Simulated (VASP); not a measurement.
# BaN (Fd-3m) in VASP: single point with PBE

Aim: the single point of BaN with PBE.

Program: VASP 6.6.1. These are calculated values, not measurements. Logs are shortened: lines on timing, memory, paths and dates and some standing lists are left out, and cuts for length are marked.

## Step 1: The cell of the first run

The structure is cubic, space group Fd-3m (No. 227). The conventional cell has a = 6.964 Å, b = 6.964 Å, c = 6.964 Å, α = 90.00°, β = 90.00°, γ = 90.00°. Ba (site symmetry -43m) has 10 N at 3.02 to 3.48 Å and 4 Ba at 3.02 Å within 4.0 Å. N (site symmetry -43m) has 10 Ba at 3.02 to 3.48 Å and 4 N at 3.02 Å within 4.0 Å.

The cell was generated, and may not be a known phase.

## Step 2: Single point, PBE, collinear spin, ferromagnetic start

File INCAR:

```
ALGO = Normal
EDIFF = 1E-6
ENCUT = 1330
GGA = PE
GGA_COMPAT = F
ISIF = 2
ISMEAR = 0
ISPIN = 2
LASPH = T
LCHARG = F
LORBIT = 11
LREAL = F
LWAVE = F
MAGMOM = 0 0 1 1
NBANDS = 27
NELM = 200
PREC = Accurate
SIGMA = 0.1
```

File KPOINTS:

```
k-points
0
Gamma
  4 4 4
```

File POSCAR:

```
BaN
1.0
    0.0000000000      3.4818344566      3.4818344566
    3.4818344566      0.0000000000      3.4818344566
    3.4818344566      3.4818344566      0.0000000000
Ba N
2 2
Direct
    0.0000000000      0.0000000000      0.0000000000
    0.2500000000      0.2500000000      0.2500000000
    0.7500000000      0.7500000000      0.7500000000
    0.5000000000      0.5000000000      0.5000000000
```

Potentials or basis: VASP PAW PBE potentials, release 64 (Ba_sv, N_h).

On the command line:

```sh
$ cat potpaw_PBE.64/Ba_sv/POTCAR potpaw_PBE.64/N_h/POTCAR > POTCAR
$ mpirun -np 1 vasp_std > vasp.out
```

OUTCAR:

```text
EDIFF = 1E-6
   ENCUT = 1330
   GGA = PE
   ISIF = 2
   ISMEAR = 0
   ISPIN = 2
   LASPH = T
   LORBIT = 11
   LREAL = F
   NELM = 200
   PREC = Accurate

 ion  position               nearest neighbor table
   1  0.000  0.000  0.000-   2 3.02   3 3.02   3 3.02   3 3.02   3 3.02   2 3.02   2 3.02   2 3.02

   2  0.250  0.250  0.250-   1 3.02   4 3.02   1 3.02   1 3.02   1 3.02   4 3.02   4 3.02   4 3.02

   3  0.750  0.750  0.750-   1 3.02   1 3.02   1 3.02   1 3.02
   4  0.500  0.500  0.500-   2 3.02   2 3.02   2 3.02   2 3.02

  LATTYP: Found a face centered cubic cell.
 ALAT       =     6.9636689132

  Lattice vectors:

 A1 = (   0.0000000000,   3.4818344566,   3.4818344566)
 A2 = (   3.4818344566,   0.0000000000,   3.4818344566)
 A3 = (   3.4818344566,   3.4818344566,   0.0000000000)

Analysis of symmetry for initial positions (statically):
=====================================================================
 Subroutine PRICEL returns:
 Original cell was already a primitive cell.

 Routine SETGRP: Setting up the symmetry group for a
 face centered cubic supercell.

 Subroutine GETGRP returns: Found 48 space group operations
 (whereof 24 operations were pure point group operations)
 out of a pool of 48 trial point group operations.

The static configuration has the point symmetry T_d .
 The point group associated with its full space group is O_h .

Analysis of symmetry for dynamics (positions and initial velocities):
=====================================================================
 Subroutine PRICEL returns:
 Original cell was already a primitive cell.

 Routine SETGRP: Setting up the symmetry group for a
 face centered cubic supercell.

 Subroutine GETGRP returns: Found 48 space group operations
 (whereof 24 operations were pure point group operations)
 out of a pool of 48 trial point group operations.

The dynamic configuration has the point symmetry T_d .
 The point group associated with its full space group is O_h .

Analysis of structural, dynamic, and magnetic symmetry:
=====================================================================
 Subroutine PRICEL returns:
 Original cell was already a primitive cell.

 Routine SETGRP: Setting up the symmetry group for a
 face centered cubic supercell.

[... 115 lines left out ...]
  Thomas-Fermi vector in A             =   2.296162
   LORBIT       =     11    0 simple, 1 ext, 2 COOP (PROOUT), +10 PAW based schemes
   GGA     = PE    functional components
   LHFCALC =     F    Hartree Fock is set to
   AEXX    =    0.0000 exact exchange contribution
   IVDW    =     0    specifies the selected vdW correction
   LEPSILON=     F    determine dielectric tensor
   LRPA    =     F    only Hartree local field effects (RPA)
 spin polarized calculation
 Gauss-broadening in eV      SIGMA  =   0.10
  energy-cutoff  :     1330.00
  volume of cell :       84.42
 maximum number of plane-waves:      9377
 NGX is ok and might be reduce to    60

 number of electron      30.0000000 magnetization       2.0000272

 Free energy of the ion-electron system (eV)
  ---------------------------------------------------
  ext. energy  EPLUGINS =         0.00000000
  ---------------------------------------------------
  free energy    TOTEN  =       -15.37204342 eV

  energy without entropy =      -15.34919618  energy(sigma->0) =      -15.36061980

 E-fermi :   3.7295     XC(G=0): -10.0123

 val. band max:        3.6957019955   @ k =   0.2500   0.2500   0.0000
 cond. band min:       3.7350584173   @ k =   0.2500   0.0000   0.0000
 fundamental gap:      0.0393564218
 Fermi energy:         3.7294651196

 spin component 1

 k-point     1 :       0.0000    0.0000    0.0000
  band No.  band energies     occupation
      1     -25.6071      1.00000
      2     -23.9776      1.00000
      3     -11.1584      1.00000
      4     -11.1584      1.00000
      5     -11.1584      1.00000
      6      -9.3842      1.00000
[... 229 lines left out ...]
     26      12.7339      0.00000
     27      13.0199      0.00000
 Fermi energy:         3.7294651196

 spin component 2

 k-point     1 :       0.0000    0.0000    0.0000
  band No.  band energies     occupation
      1     -25.6260      1.00000
      2     -23.9889      1.00000
      3     -11.1934      1.00000
      4     -11.1934      1.00000
      5     -11.1934      1.00000
      6      -9.1815      1.00000
[... 229 lines left out ...]
     26      12.7922      0.00000
     27      13.3081      0.00000

------------------------ aborting loop because EDIFF is reached ----------------------------------------

  FORCE on cell =-STRESS in cart. coord.  units (eV):
  Direction    XX          YY          ZZ          XY          YZ          ZX
  --------------------------------------------------------------------------------------
  -------------------------------------------------------------------------------------
  Total        1.2088491      1.2088491      1.2088491      0.0000000      0.0000000      0.0000000
  in kB       22.9418448     22.9418448     22.9418448      0.0000000      0.0000000      0.0000000
  external PRESSURE =      22.9418448 kB  Pullay stress =       0.0000000 kB

 VOLUME and BASIS-vectors are now :
 -----------------------------------------------------------------------------
  energy-cutoff  :     1330.00
  volume of cell :       84.42
      direct lattice vectors                 reciprocal lattice vectors
     0.000000000  3.481834457  3.481834457    -0.143602462  0.143602462  0.143602462
     3.481834457  0.000000000  3.481834457     0.143602462 -0.143602462  0.143602462
     3.481834457  3.481834457  0.000000000     0.143602462  0.143602462 -0.143602462

 POSITION                                       TOTAL-FORCE (eV/Angst)
 -----------------------------------------------------------------------------------
      0.00000      0.00000      0.00000        -0.000000     -0.000000     -0.000000
      1.74092      1.74092      1.74092         0.000000      0.000000      0.000000
      5.22275      5.22275      5.22275        -0.000000     -0.000000     -0.000000
      3.48183      3.48183      3.48183         0.000000      0.000000      0.000000
 -----------------------------------------------------------------------------------
    total drift:                                0.000000      0.000000     -0.000000

  FREE ENERGIE OF THE ION-ELECTRON SYSTEM (eV)
  ---------------------------------------------------
  free  energy   TOTEN  =       -15.3720434240 eV

  energy  without entropy=      -15.3491961796  energy(sigma->0) =      -15.36061980

 total charge

# of ion       s       p       d       tot
------------------------------------------
    1        2.015   5.581   0.539   8.136
    2        2.015   5.581   0.539   8.136
    3        0.782   1.300   0.000   2.081
    4        0.782   1.300   0.000   2.081
--------------------------------------------------
tot          5.594  13.762   1.079  20.435

 magnetization (x)

# of ion       s       p       d       tot
------------------------------------------
    1       -0.003   0.009  -0.039  -0.033
    2       -0.003   0.009  -0.039  -0.033
    3        0.015   0.445   0.000   0.461
    4        0.015   0.445   0.000   0.461
--------------------------------------------------
tot          0.024   0.909  -0.077   0.856
```

OSZICAR:

```text
N       E                     dE             d eps       ncg     rms          rms(c)
DAV:   1     0.262939715980E+03    0.26294E+03   -0.24266E+04   864   0.215E+03
DAV:   2     0.738100961332E+01   -0.25556E+03   -0.23667E+03  1094   0.296E+02
DAV:   3    -0.164815897330E+02   -0.23863E+02   -0.22727E+02  1282   0.805E+01
DAV:   4    -0.171167180930E+02   -0.63513E+00   -0.63037E+00  1135   0.124E+01
DAV:   5    -0.171298016219E+02   -0.13084E-01   -0.13076E-01  1118   0.164E+00    0.987E+00
DAV:   6    -0.155919821804E+02    0.15378E+01   -0.43561E+00  1078   0.119E+01    0.751E+00
DAV:   7    -0.154027232789E+02    0.18926E+00   -0.70042E-01  1096   0.463E+00    0.327E+00
DAV:   8    -0.153684635734E+02    0.34260E-01   -0.17620E-01   994   0.278E+00    0.795E-01
DAV:   9    -0.153714030511E+02   -0.29395E-02   -0.14190E-02  1148   0.711E-01    0.219E-01
DAV:  10    -0.153716157617E+02   -0.21271E-03   -0.52649E-04   981   0.186E-01    0.138E-01
DAV:  11    -0.153720332073E+02   -0.41745E-03   -0.14287E-03   972   0.290E-01    0.351E-02
DAV:  12    -0.153720265951E+02    0.66122E-05   -0.88149E-05  1113   0.604E-02    0.157E-02
DAV:  13    -0.153720309380E+02   -0.43429E-05   -0.80383E-06  1091   0.229E-02    0.121E-02
DAV:  14    -0.153720431629E+02   -0.12225E-04   -0.34412E-05  1034   0.503E-02    0.597E-03
DAV:  15    -0.153720434240E+02   -0.26104E-06   -0.47438E-06  1090   0.169E-02
   1 F= -.15372043E+02 E0= -.15360620E+02  d E =-.228472E-01  mag=     2.0000
```

stdout:

```text
POSCAR found type information on POSCAR BaN
 POSCAR found :  2 types and       4 ions
 scaLAPACK will be used
 LDA part: xc-table for (Slater+PW92), standard interpolation
 POSCAR, INCAR and KPOINTS ok, starting setup
 FFT: planning ... GRIDC
 FFT: planning ... GRID_SOFT
 FFT: planning ... GRID
 WAVECAR not read
 entering main loop
```

Wall time 4.4 min (1 thread of Intel Xeon Platinum 8375C at 2.90GHz (Ice Lake), shared host); peak memory 0.66 GiB.

Results:

```
Free energy                                           : -15.3720 eV
Pressure                                              : 2.3 GPa
Band gap on the k mesh                                : zero (filled and empty bands overlap)
Net moment                                            : 2.00 μB per cell
Site moments                                          : Ba -0.03; N +0.46 μB
Valence electrons inside the program's atomic spheres : Ba 8.14; N 2.08
```

Caveat: the k points lie up to 0.39 Å⁻¹ apart, too coarse for converged energies and pressures of a metal; spin-orbit coupling is left out, which moves the levels of the heavy elements.

The gap in the log of VASP goes by the Fermi energy; the results here count the filled bands.